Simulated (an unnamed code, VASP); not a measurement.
**Two plane-wave programs on ZnO**

```xyz
4
Lattice="3.2719 0.0000 0.0000 -1.6359 2.8335 0.0000 0.0000 0.0000 17.5000" Properties=species:S:1:pos:R:3 pbc="T T T"
Zn    0.0000    1.8890    4.5000
Zn    0.0000    1.8890    8.2700
O     1.6359    0.9445    4.5000
O     1.6359    0.9445    8.2700
```

Alike in both runs: task single point; functional PBE; dispersion D3(BJ); k mesh 9 × 9 × 1; occupations gaussian, width 0.05 eV; no spin polarisation.

```csv
,VASP,unnamed code
version,VASP 6.6.1,unnamed code
potentials or method,"VASP PAW PBE potentials, release 64 (Zn, O), cutoff 520 eV","scalar-relativistic, plane waves, PAW"
valence electrons in the cell,36,36
```

|  | VASP | unnamed code | unnamed code less VASP |
| --- | --- | --- | --- |
| gap on the k mesh at the Fermi level (eV) | 1.26 | 1.25 | -0.009 |
| least direct gap on the mesh (eV) | 1.26 | 1.25 | -0.009 |
| rms of the force components (eV/Å) | 0.031 | 0.031 | -0.0003 |

Run times:

- unnamed code: 3.7 s of wall time on 1 thread of an AMD EPYC 7R43 (Zen 3), started by `dft run input.yaml --threads 1 --pin off --max-ram 3072MiB --backend cpu --events-out ev --progress --plain --runs-dir out`.

Each run was timed once on a shared host, so it is rough. A run may also have computed things that aren't shown. The unnamed code was a development build. These times show the scale of the cost.
